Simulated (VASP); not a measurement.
Here is a VASP 6.6.1 calculation.

File INCAR:

```
SYSTEM = MgZn3O4
  ALGO = Normal
  EDIFF = 1E-6
  ENCUT = 600
  GGA = PE
  GGA_COMPAT = .FALSE.
  ISIF = 2
  ISMEAR = 0
  LASPH = .TRUE.
  LCHARG = .FALSE.
  LREAL = .FALSE.
  LWAVE = .FALSE.
  NBANDS = 45
  NELM = 120
  PREC = Accurate
  SIGMA = 0.02
```

Contents of KPOINTS:

```
k-points
0
G
  6 6 6
  0 0 0
```

Contents of POSCAR:

```
MgZn3O4
1.0
    4.6130043161      0.0000000000      0.0000000000
    0.0000000000      4.6130043161      0.0000000000
    0.0000000000      0.0000000000      4.6130043161
Mg Zn O
1 3 4
Direct
    0.5000000000      0.5000000000      0.5000000000
    0.5000000000      0.0000000000      0.0000000000
    0.0000000000      0.0000000000      0.5000000000
    0.0000000000      0.5000000000      0.0000000000
    0.2516813164      0.7483186836      0.2516813164
    0.2516813164      0.2516813164      0.7483186836
    0.7483186836      0.7483186836      0.7483186836
    0.7483186836      0.2516813164      0.2516813164
```

Potentials or basis: VASP PAW PBE potentials, release 64 (Mg_sv, Zn, O).

The run is started by

```console
$ cat potpaw_PBE.64/Mg_sv/POTCAR potpaw_PBE.64/Zn/POTCAR potpaw_PBE.64/O/POTCAR > POTCAR
$ mpirun -np 1 vasp_std > vasp.out
```

**Question.** Predict the largest force.

**Answer.** 0.022 eV/Å.

**Question.** What does it give for the band gap on the k mesh?

**Answer.** 1.28 eV, direct.

**Question.** What does it give for the pressure?

**Answer.** 0.5 GPa.

Forces in eV/Å, atoms in the order of the input:
```
Mg   0.000  0.000  0.000
Zn   0.000  0.000  0.000
Zn   0.000  0.000  0.000
Zn   0.000  0.000  0.000
O    0.013 -0.013  0.013
O    0.013  0.013 -0.013
O   -0.013 -0.013 -0.013
O   -0.013  0.013  0.013
```

Caveat: the cutoff is under 1.25 times the usual one of these potentials, so pressure, stress and relaxed cells hold a basis-set (Pulay) error. PBE gaps usually lie below the measured ones, often by a third to a half.

The PBE single point behind this (8 atoms in its input) took 53 s of wall time on one MPI rank of Intel Xeon 6975P-C (Granite Rapids). The host was shared with other jobs.
